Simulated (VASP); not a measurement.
Here is a VASP 6.6.1 calculation.

The input INCAR:

```
SYSTEM = SiO2
PREC = Accurate
ENCUT = 520
EDIFF = 1E-6
ISMEAR = -1
SIGMA = 0.1379
LREAL = Auto
LASPH = .True.
NELM = 120
ALGO = Normal
ISIF = 2
LWAVE = .False.
LCHARG = .False.
GGA = PE
NBANDS = 72
ISYM = -1
GGA_COMPAT = .False.
```

Contents of KPOINTS:

```
explicit points
1
Reciprocal
  0.25000000   0.25000000   0.25000000 1
```

Contents of POSCAR:

```
SiO2
1.0
    6.6428910000     -0.3072380000     -0.0953950000
   -0.3072380000      7.1979710000     -0.1658230000
   -0.0953950000     -0.1658230000      6.9363230000
Si O
7 14
Direct
    0.6752953867      0.2407830522      0.3421661839
    0.3185544867      0.3780091465      1.0423393080
    0.7269964703      0.6487977362      0.4327165006
    0.1055794511      0.0531583974      0.7107553435
    0.6322937233      0.9651390105      0.7179821219
    0.0742904272      0.1083840523      0.2633315236
    0.2768020791      0.8081078665      0.9672896440
    0.1460122277      0.8294733023      0.7646060583
    0.2300817220      0.2477057364      0.8448156111
    0.7645158034      0.7132677286      0.2208627222
    0.2981027880      0.5967687064      1.0178343039
    0.1734839993      0.9389715085      0.1224547327
    0.5706974887      0.1355153084      0.5394806790
    0.8657551113      1.0696838295      0.7484806994
    0.1412869952      0.0787480428      0.4872447995
    0.5172047613      0.3166240130      0.1610663592
    0.1872353674      0.3213537410      0.2443634991
    0.6266038011      0.7471167044      0.6206730861
    0.8372707694      0.1288468084      0.2477050462
    0.5022036670      0.9420517814      0.9131203335
    0.7913265147      0.4442718055      0.4458368038
```

Potentials or basis: VASP PAW PBE potentials, release 64 (Si, O).

Command:

```console
$ cat potpaw_PBE.64/Si/POTCAR potpaw_PBE.64/O/POTCAR > POTCAR
$ mpirun -np 1 vasp_std > vasp.out
```

Q: Predict the largest force.

A: 4.883 eV/Å.

Q: Predict the pressure.

A: -6.2 GPa.

Stress tensor (GPa, compression positive):
```
  0.12  -2.58  -1.19
 -2.58  -8.53   0.46
 -1.19   0.46 -10.24
```

Caveat: the atoms stand as in a frame of molecular dynamics.

Timing: the PBE single point behind this (21 atoms in its input) took 1.8 min of wall time on one MPI rank of Intel Xeon 8259CL. The host was shared with other jobs, which can slow a run.
